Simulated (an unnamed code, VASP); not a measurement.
**SiBF in VASP and in the unnamed code**

INCAR

```
SYSTEM = SiBF
  PREC = Accurate
  ENCUT = 1350
  EDIFF = 1E-7
  ISMEAR = 0
  SIGMA = 0.1
  LREAL = .FALSE.
  LASPH = .TRUE.
  NELM = 120
  ALGO = Normal
  ISIF = 3
  LWAVE = .FALSE.
  LCHARG = .FALSE.
  GGA = PE
  IBRION = 2
  NSW = 90
  EDIFFG = -0.04
  GGA_COMPAT = .FALSE.
  NELMIN = 4
```

File KPOINTS:

```
regular mesh
0
G
  8 4 4
  0 0 0
```

The input POSCAR:

```
SiBF
1.0
    2.2564678691      0.0000000000      0.0000000000
    0.0000000000      3.9839664867      0.0000000000
    0.0000000000      0.0000000000      4.1104742435
Si B F
1 1 1
Direct
    0.0000000000      0.5000000000      0.0000000000
    0.0000000000      0.0000000000      0.5000000000
    0.0000000000      0.0000000000      0.0000000000
```

Input for the unnamed code:

```yaml
crystal:
  lattice:
    - [2.2564678691, 0.0, 0.0]
    - [0.0, 3.9839664867, 0.0]
    - [0.0, 0.0, 4.1104742435]
  atoms:
    - { symbol: Si, position: [0.0, 0.5, 0.0] }
    - { symbol: B, position: [0.0, 0.0, 0.5] }
    - { symbol: F, position: [0.0, 0.0, 0.0] }
basis:
  ecutwfc: 420
kpoints:
  mp_grid: { grid: [8, 4, 4] }
hamiltonian:
  xc: pbe
scf:
  occupations: { method: gaussian, width: 0.1 }
  lower_state_search: "off"
output:
  forces: true
  stress: true
  eigenvalues: true
relax:
  adjacent_minimum: "off"
  f_tol: 0.04
  max_steps: 70
  cell: { stress_tol: 0.4 }
```

Alike in both runs: task relaxation of cell and atoms; functional PBE; k mesh 8 × 4 × 4; occupations gaussian, width 0.1 eV; no spin polarisation.

```csv
,VASP,unnamed code
version,VASP 6.6.1,unnamed code
potentials or method,"VASP PAW PBE potentials, release 64 (Si, B_h, F_h)","scalar-relativistic, plane waves, PAW"
plane-wave cutoff (eV),1350,420
valence electrons in the cell,14,14
```

|  | VASP | unnamed code | unnamed code less VASP |
| --- | --- | --- | --- |
| gap on the k mesh at the Fermi level, each at its own relaxed structure (eV) | none | none | - |
| relaxed volume (Å³/atom) | 12.47 | 14.21 | +1.746 |
| relaxed length of the cell vector where the two differ most in proportion (Å) | 4.259 | 5.254 | +0.9947 |

A gap of «none» marks a metal or a gap that the smearing closes. One of these differences is far larger than is usual between the two programs; its cause wasn't traced.

The k mesh is coarse, so the values compare programs but aren't converged.

Cost of the runs:

- unnamed code: 27 s of wall time on 1 thread of an Intel Xeon Platinum 8488C (Sapphire Rapids), started by `dft run input.yaml --threads 1 --pin off --max-ram 2048MiB --backend cpu --events-out ev --progress --plain --runs-dir out`.

Each run was timed once on a shared host, so it is rough. The unnamed code's time covers its whole relaxation, of 23 steps. The unnamed code was a development build.
